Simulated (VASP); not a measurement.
Input of a VASP 6.6.1 run:

The input INCAR:

```
PREC = Accurate
ENCUT = 600
EDIFF = 1E-6
ISMEAR = 0
SIGMA = 0.01
LREAL = F
LASPH = T
NELM = 120
ALGO = Normal
ISIF = 2
LWAVE = F
LCHARG = T
GGA = PE
LELF = T
LVHAR = T
NBANDS = 28
GGA_COMPAT = F
```

KPOINTS

```
regular mesh
0
Gamma
  4 4 2
```

File POSCAR:

```
PbO
1.0
    3.9804039053      0.0000000000      0.0000000000
    0.0000000000      3.9804039053      0.0000000000
    0.0000000000      0.0000000000      5.0009130197
Pb O
2 2
Direct
    0.0000000000      0.5000000000      0.2366325589
    0.5000000000      0.0000000000      0.7633674411
    0.0000000000      0.0000000000      0.0000000000
    0.5000000000      0.5000000000      0.0000000000
```

Potentials or basis: VASP PAW PBE potentials, release 64 (Pb_d, O).

The run is started by

```sh
$ cat potpaw_PBE.64/Pb_d/POTCAR potpaw_PBE.64/O/POTCAR > POTCAR
$ mpirun -np 1 vasp_std > vasp.out
```

Q: Predict the band gap on the k mesh.

A: 1.23 eV (least direct gap 2.27 eV).

Q: Estimate the pressure.

A: 4.6 GPa.

Forces on the atoms (eV/Å):
```
Pb   0.000  0.000  0.377
Pb   0.000  0.000 -0.377
O    0.000  0.000  0.000
O    0.000  0.000  0.000
```

Caveat: the k points lie up to 0.63 Å⁻¹ apart; spin-orbit coupling is left out, which moves the levels of the heavy elements. Expect the measured gap to be larger: semilocal functionals such as PBE lack the derivative discontinuity.

The PBE single point behind this (4 atoms in its input) took 32 s of wall time on one MPI rank of Intel Xeon 8481C. The host was shared with other jobs.
